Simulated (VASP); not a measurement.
# LaBe2 (Imma) in VASP: further runs, part 2 of 2

VASP 6.6.1. Earlier steps stand in the parts before.

### 3 Single point, PBE

This run uses another cell than the first one, of 17.39 Å³/atom.

INCAR reads:

```
PREC = Accurate
ENCUT = 520
EDIFF = 1E-6
ISMEAR = 0
SIGMA = 0.1
LREAL = False
LASPH = True
NELM = 60
ALGO = Fast
ISIF = 2
LWAVE = False
LCHARG = False
GGA = PE
NBANDS = 24
```

KPOINTS reads:

```
Automatic mesh
0
Gamma
  8 8 8
```

POSCAR reads:

```
LaBe2
1.0
   -2.2170560045      3.6386542229      3.2340168040
    2.2170560045     -3.6386542229      3.2340168040
    2.2170560045      3.6386542229     -3.2340168040
La Be
2 4
Direct
    0.3217641140      0.0717641140      0.2500000000
    0.6782358860      0.9282358860      0.7500000000
    0.7388064252      0.6539513309      0.0848550943
    0.2611935748      0.3460486691      0.9151449057
    0.0690962366      0.6539513309      0.4151449057
    0.9309037634      0.3460486691      0.5848550943
```

Potentials or basis: VASP PAW PBE potentials, release 64 (La, Be).

On the command line:

```console
$ cat potpaw_PBE.64/La/POTCAR potpaw_PBE.64/Be/POTCAR > POTCAR
$ mpirun -np 1 vasp_std > vasp.out
```

OUTCAR:

```text
PREC = Accurate
   ENCUT = 520
   EDIFF = 1E-6
   ISMEAR = 0
   LREAL = False
   LASPH = True
   NELM = 60
   ISIF = 2
   GGA = PE

 ion  position               nearest neighbor table
   1  0.322  0.072  0.250-   4 2.91   6 2.91   4 2.91   6 2.91   5 2.96   3 2.96   4 3.01   6 3.01
                             2 3.20   2 3.20
   2  0.678  0.928  0.750-   3 2.91   5 2.91   5 2.91   3 2.91   6 2.96   4 2.96   3 3.01   5 3.01
                             1 3.20   1 3.20
   3  0.739  0.654  0.085-   4 2.34   2 2.91   2 2.91   1 2.96   2 3.01
   4  0.261  0.346  0.915-   3 2.34   1 2.91   1 2.91   2 2.96   1 3.01
   5  0.069  0.654  0.415-   6 2.34   2 2.91   2 2.91   1 2.96   2 3.01
   6  0.931  0.346  0.585-   5 2.34   1 2.91   1 2.91   2 2.96   1 3.01

  LATTYP: Found a body centered orthorhombic cell.
 ALAT       =     4.4341120090
 B/A-ratio  =     1.4586987417
 C/A-ratio  =     1.6412098817

  Lattice vectors:

 A1 = (   2.2170560045,  -3.6386542229,  -3.2340168040)
 A2 = (  -2.2170560045,  -3.6386542229,   3.2340168040)
 A3 = (  -2.2170560045,   3.6386542229,  -3.2340168040)

[... 188 lines left out ...]
 cond. band min:       7.1203719886   @ k =   0.2500  -0.2500   0.2500
 fundamental gap:      0.0288656507
 Fermi energy:         7.1001212610

 k-point     1 :       0.0000    0.0000    0.0000
  band No.  band energies     occupation
      1     -25.1326      2.00000
      2     -24.7049      2.00000
      3      -9.4713      2.00000
      4      -9.2155      2.00000
      5      -8.8543      2.00000
      6      -8.5208      2.00000
[... 637 lines left out ...]
     23       9.6593      0.00000
     24       9.8642      0.00000

 [... further k-points ...]

------------------------ aborting loop because EDIFF is reached ----------------------------------------

  FORCE on cell =-STRESS in cart. coord.  units (eV):
  Direction    XX          YY          ZZ          XY          YZ          ZX
  --------------------------------------------------------------------------------------
  -------------------------------------------------------------------------------------
  Total       -0.0089250      0.0105204     -0.0101852      0.0000000      0.0000000      0.0000000
  in kB       -0.1370244      0.1615190     -0.1563727      0.0000000      0.0000000      0.0000000
  external PRESSURE =      -0.0439594 kB  Pullay stress =       0.0000000 kB

 VOLUME and BASIS-vectors are now :
 -----------------------------------------------------------------------------
  energy-cutoff  :      520.00
  volume of cell :      104.36
      direct lattice vectors                 reciprocal lattice vectors
    -2.217056004  3.638654223  3.234016804     0.000000000  0.137413442  0.154606494
     2.217056004 -3.638654223  3.234016804     0.225524298  0.000000000  0.154606494
     2.217056004  3.638654223 -3.234016804     0.225524298  0.137413442  0.000000000

 POSITION                                       TOTAL-FORCE (eV/Angst)
 -----------------------------------------------------------------------------------
      0.00000      1.81933      0.46417         0.000000     -0.000000     -0.010620
      2.21706      1.81933      2.76984        -0.000000      0.000000      0.010620
      0.00000      0.61752      4.22978         0.000000     -0.003334      0.001241
      2.21706      3.02114     -0.99576        -0.000000      0.003334     -0.001241
      2.21706     -0.61752      0.99576        -0.000000      0.003334      0.001241
      0.00000      4.25617      2.23825         0.000000     -0.003334     -0.001241
 -----------------------------------------------------------------------------------
    total drift:                                0.000000     -0.000000      0.000000

  FREE ENERGIE OF THE ION-ELECTRON SYSTEM (eV)
  ---------------------------------------------------
  free  energy   TOTEN  =       -23.9519889793 eV

  energy  without entropy=      -23.9338564131  energy(sigma->0) =      -23.94292270
```

OSZICAR:

```text
N       E                     dE             d eps       ncg     rms          rms(c)
DAV:   1     0.292024995174E+03    0.29202E+03   -0.10651E+04  4568   0.163E+03
DAV:   2     0.264029836905E+02   -0.26562E+03   -0.25576E+03  6624   0.295E+02
DAV:   3    -0.208177341567E+02   -0.47221E+02   -0.45693E+02  6896   0.152E+02
[... 25 lines left out ...]
RMM:  29    -0.239519840429E+02   -0.21027E-05   -0.21155E-05  6610   0.352E-02    0.569E-03
RMM:  30    -0.239519857317E+02   -0.16888E-05   -0.17048E-05  6421   0.341E-02    0.597E-03
RMM:  31    -0.239519869794E+02   -0.12477E-05   -0.12956E-05  6181   0.320E-02    0.658E-03
RMM:  32    -0.239519881001E+02   -0.11206E-05   -0.10449E-05  5993   0.302E-02    0.525E-03
RMM:  33    -0.239519889793E+02   -0.87925E-06   -0.80944E-06  5881   0.279E-02
   1 F= -.23951989E+02 E0= -.23942923E+02  d E =-.181326E-01
```

It took 8.4 min on 1 thread of Intel Xeon 6975P-C (Granite Rapids), shared host; peak memory 0.43 GiB.

Results:

```
Free energy            : -23.9520 eV
Pressure               : 0.0 GPa
Largest force          : 0.011 eV/Å
Band gap on the k mesh : zero (bands 15 and 16 overlap by 2.04 eV)
```

Forces in eV/Å, atoms in the order of the input:
```
La   0.000  0.000 -0.011
La   0.000  0.000  0.011
Be   0.000 -0.003  0.001
Be   0.000  0.003 -0.001
Be   0.000  0.003  0.001
Be   0.000 -0.003 -0.001
```

Levels at points of the mesh, in eV from the Fermi level:
```
           k point  band 13  band 14  band 15  band 16  band 17  band 18
(0.00, 0.00, 0.00)    -1.57    -1.52    -1.38    -0.51     1.60     2.34
(0.50, 0.00, 0.00)    -1.22    -0.83     0.21     0.42     0.76     0.97
(0.00, 0.50, 0.00)    -0.91    -0.66    -0.01     0.72     0.74     1.21
(0.50, 0.50, 0.00)    -1.29    -1.29    -0.02    -0.02     1.49     1.49
(0.50, 0.50, 0.50)    -1.18    -0.26     1.08     1.11     1.12     1.21
```

Caveat: spin-orbit coupling is left out, which moves the levels of the heavy elements.

### 4 Relaxation of cell and atoms, PBE

This run uses another cell than the first one, of 15.92 Å³/atom.

INCAR reads:

```
SYSTEM = LaBe2
PREC = Accurate
ENCUT = 600
EDIFF = 1E-7
ISMEAR = 0
SIGMA = 0.2
LREAL = .FALSE.
LASPH = .TRUE.
NELM = 60
ALGO = Fast
ISIF = 3
LWAVE = .FALSE.
LCHARG = .FALSE.
GGA = PE
IBRION = 2
NSW = 36
EDIFFG = -0.08
```

KPOINTS reads:

```
regular mesh
0
G
  5 5 5
  0 0 0
```

POSCAR reads:

```
LaBe2
1.0
   -2.0764815700      3.2358359500      3.5533413200
    2.0764815700     -3.2358359500      3.5533413200
    2.0764815700      3.2358359500     -3.5533413200
La Be
2 4
Direct
    0.2772885600      0.0272885600      0.2500000000
    0.7227114400      0.9727114400      0.7500000000
    0.7064399000      0.6660232200      0.0404166800
    0.2935601000      0.3339767800      0.9595833200
    0.1256065400      0.6660232200      0.4595833200
    0.8743934600      0.3339767800      0.5404166800
```

On the command line:

```console
$ cat potpaw_PBE.64/La/POTCAR potpaw_PBE.64/Be/POTCAR > POTCAR
$ mpirun -np 1 vasp_std > vasp.out
```

It took 46 min on 1 thread of Intel Xeon 6975P-C (Granite Rapids), shared host; peak memory 0.36 GiB.

Results (log left out):

- Free energy: -23.9756 eV
- Relaxed volume: 17.43 Å³/atom
- Relaxed cell: a = 5.351 Å, b = 5.351 Å, c = 5.351 Å, α = 131.00°, β = 94.69°, γ = 105.20°
- Space group after relaxing (to 0.1 Å): Imma (No. 74)
- Pressure after relaxing: -0.1 GPa
- Largest force after relaxing: 0.059 eV/Å
- Band gap on the k mesh: zero (bands 15 and 16 overlap by 1.71 eV)

Forces in eV/Å, atoms in the order of the input:
```
La   0.000  0.000  0.018
La   0.000  0.000 -0.018
Be   0.000 -0.055  0.021
Be   0.000  0.055 -0.021
Be   0.000  0.055  0.021
Be   0.000 -0.055 -0.021
```

Stress tensor (GPa, compression positive):
```
-0.06  0.00  0.00
 0.00  0.16  0.00
 0.00  0.00 -0.41
```

Final structure:
```
La Be
1.0
    -2.21910    3.62574    3.24996
     2.21910   -3.62574    3.24996
     2.21910    3.62574   -3.24996
La Be
2 4
Direct
  0.32146 0.07146 0.25000
  0.67854 0.92854 0.75000
  0.73974 0.65352 0.08622
  0.26026 0.34648 0.91378
  0.06731 0.65352 0.41378
  0.93269 0.34648 0.58622
```

Levels at points of the mesh, in eV from the Fermi level:
```
           k point  band 13  band 14  band 15  band 16  band 17  band 18
(0.00, 0.00, 0.00)    -1.56    -1.55    -1.40    -0.57     1.54     2.34
```

Caveat: spin-orbit coupling is left out, which moves the levels of the heavy elements; the relaxation stopped at a loose force limit of 0.08 eV/Å, so its end isn't a converged minimum.

### 5 Single point, PBE

INCAR reads:

```
PREC = Accurate ; ENCUT = 520
EDIFF = 1E-7 ; ISMEAR = 0
SIGMA = 0.2 ; LREAL = F
LASPH = T ; NELM = 100
ALGO = Fast ; ISIF = 2
LWAVE = F ; LCHARG = T
GGA = PE ; LELF = T
LVHAR = T ; NBANDS = 42
```

KPOINTS reads:

```
Automatic mesh
0
Gamma
  6 6 2
```

POSCAR reads:

```
LaBe2
1.0
   -4.4341120090      0.0000000000      0.0000000000
    2.2170560045      3.6386542229     -3.2340168040
    0.0000000000     -7.2773084459     -6.4680336080
La Be
4 8
Direct
    0.0891179430      0.1782358860      0.8391179430
    0.5891179430      0.1782358860      0.3391179430
    0.4108820570      0.8217641140      0.6608820570
    0.9108820570      0.8217641140      0.1608820570
    0.7154518817      0.4309037634      0.6305967874
    0.2154518817      0.4309037634      0.1305967874
    0.7845481183      0.5690962366      0.8694032126
    0.2845481183      0.5690962366      0.3694032126
    0.3805967874      0.7611935748      0.9654518817
    0.8805967874      0.7611935748      0.4654518817
    0.1194032126      0.2388064252      0.5345481183
    0.6194032126      0.2388064252      0.0345481183
```

On the command line:

```console
$ cat potpaw_PBE.64/La/POTCAR potpaw_PBE.64/Be/POTCAR > POTCAR
$ mpirun -np 1 vasp_std > vasp.out
```

Run time: 21 min. Hardware: 1 thread of Intel Xeon 6975P-C (Granite Rapids), shared host; peak memory 0.43 GiB.

Results (log left out):

| Quantity | Value |
| --- | --- |
| Free energy | -47.9603 eV |
| Pressure | 0.1 GPa |
| Largest force | 0.028 eV/Å |
| Band gap on the k mesh | zero (bands 30 and 31 overlap by 1.08 eV) |

Forces on the atoms (eV/Å):
```
La   0.000 -0.006 -0.027
La   0.000 -0.006 -0.027
La   0.000  0.006  0.027
La   0.000  0.006  0.027
Be   0.000 -0.013 -0.014
Be   0.000 -0.013 -0.014
Be   0.000  0.013  0.014
Be   0.000  0.013  0.014
Be   0.000 -0.003  0.025
Be   0.000 -0.003  0.025
Be   0.000  0.003 -0.025
Be   0.000  0.003 -0.025
```

Stress tensor (GPa, compression positive):
```
 0.02  0.00  0.00
 0.00  0.15 -0.16
 0.00 -0.16  0.05
```

Levels at points of the mesh, in eV from the Fermi level:
```csv
k point,band 28,band 29,band 30,band 31,band 32,band 33
"(0.00, 0.00, 0.00)",-1.24,-0.86,-0.54,0.18,0.39,0.73
"(0.50, 0.00, 0.00)",-0.58,-0.31,-0.31,0.36,0.36,1.52
"(0.00, 0.50, 0.00)",-0.29,0.18,0.39,0.74,0.94,1.05
"(0.00, 0.00, 0.50)",-0.95,-0.73,-0.73,-0.69,-0.69,1.52
"(0.50, 0.00, 0.50)",-0.68,-0.05,-0.05,-0.04,0.69,0.72
"(0.00, 0.50, 0.50)",-0.12,0.27,0.27,0.37,0.37,1.07
```

Caveat: spin-orbit coupling is left out, which moves the levels of the heavy elements.

### 6 Summary

```tsv
task	cell	k mesh	cutoff (eV)	smearing	gap on the mesh (eV)	pressure (GPa)	largest force (eV/Å)
single point	a = 5.343 Å, angles 131.2, 94.5, 105.3°, 6 atoms, atomic positions A	5 × 5 × 5	520	gaussian 0.2 eV	none	0.4	0.04
single point	a = 5.349 Å, angles 131.0, 94.3, 105.6°, 6 atoms, atomic positions B	8 × 8 × 8	520	gaussian 0.1 eV	none	0.0	0.01
relaxation of cell and atoms	relaxed from a = 5.235 Å, angles 133.3, 103.6, 94.5°, 6 atoms, atomic positions C	5 × 5 × 5	600	gaussian 0.2 eV	none	-0.1	0.06
single point	a = 4.434, b = 5.349, c = 9.736 Å, angles 96.1, 90.0, 114.5°, 12 atoms, atomic positions D	6 × 6 × 2	520	gaussian 0.2 eV	none	0.1	0.03
```

Alike in all rows: level PBE; potentials or basis VASP PAW PBE potentials, release 64 (La, Be); no spin polarisation.

Caveats: spin-orbit coupling is left out, which moves the levels of the heavy elements; the relaxation stopped at a loose force limit of 0.08 eV/Å, so its end isn't a converged minimum (at least some runs).

Total energies depend on the potentials used, so only differences within one code and one set of settings carry meaning.

The gap in the log of VASP goes by the Fermi energy; the results here count the filled bands.